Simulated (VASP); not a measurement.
Input of a VASP 6.6.1 run:

File INCAR:

```
SYSTEM = Y2Si3O
PREC = Accurate
ENCUT = 600
EDIFF = 1E-7
ISMEAR = 0
SIGMA = 0.1
LREAL = .False.
LASPH = .True.
NELM = 80
ALGO = Normal
ISIF = 3
LWAVE = .False.
LCHARG = .False.
GGA = PE
IBRION = 2
NSW = 90
EDIFFG = -0.04
```

File KPOINTS:

```
regular mesh
0
Gamma
  6 6 4
  0 0 0
```

Contents of POSCAR:

```
Y2Si3O
1.0
    4.3144334800      0.0000000000      0.0000000000
   -2.1572167400      3.7364090000      0.0000000000
    0.0000000000      0.0000000000      6.8631498800
Y Si O
2 3 1
Direct
    0.6666666700      0.3333333300      0.7472822100
    0.3333333300      0.6666666700      0.2527177900
    0.6666666700      0.3333333300      0.3520774200
    0.3333333300      0.6666666700      0.6479225800
    0.0000000000      0.0000000000      0.5000000000
    0.0000000000      0.0000000000      0.0000000000
```

Potentials or basis: VASP PAW PBE potentials, release 64 (Y_sv, Si, O).

Command:

```console
$ cat potpaw_PBE.64/Y_sv/POTCAR potpaw_PBE.64/Si/POTCAR potpaw_PBE.64/O/POTCAR > POTCAR
$ mpirun -np 1 vasp_std > vasp.out
```

What does it give for the relaxed cell?

a = 4.010 Å, b = 4.010 Å, c = 7.372 Å, α = 90.00°, β = 90.00°, γ = 120.00°.

Predict the band gap on the k mesh.

zero (bands 20 and 21 overlap by 1.26 eV).

Predict the relaxed volume.

17.11 Å³/atom.

Estimate the space group after relaxing (to 0.1 Å).

P-3m1 (No. 164).

Step by step:
```tsv
step	energy change (eV)	largest force (eV/Å)	pressure (GPa)	volume (Å³)
1	0.0000	4.5514	7.70	110.64
2	-1.6218	2.1714	-6.75	125.44
3	-1.6754	1.7762	-8.50	128.29
4	-3.2648	1.4711	-8.87	118.44
5	-4.0427	1.1558	-6.02	109.03
6	-4.3375	0.9259	4.75	97.49
7	-4.3549	0.9353	2.32	99.48
8	-4.4908	0.4617	1.70	100.45
9	-4.5196	0.1904	1.49	101.07
10	-4.5199	0.2247	1.46	101.14
11	-4.5313	0.0498	-1.24	104.05
12	-4.5349	0.0483	-0.39	103.08
13	-4.5364	0.0303	0.11	102.64
```

Timing: the PBE cell relaxation behind this (6 atoms in its input) took 7.8 min of wall time on one MPI rank of Intel Xeon 6975P-C (Granite Rapids). The host was shared, so the time is rough.
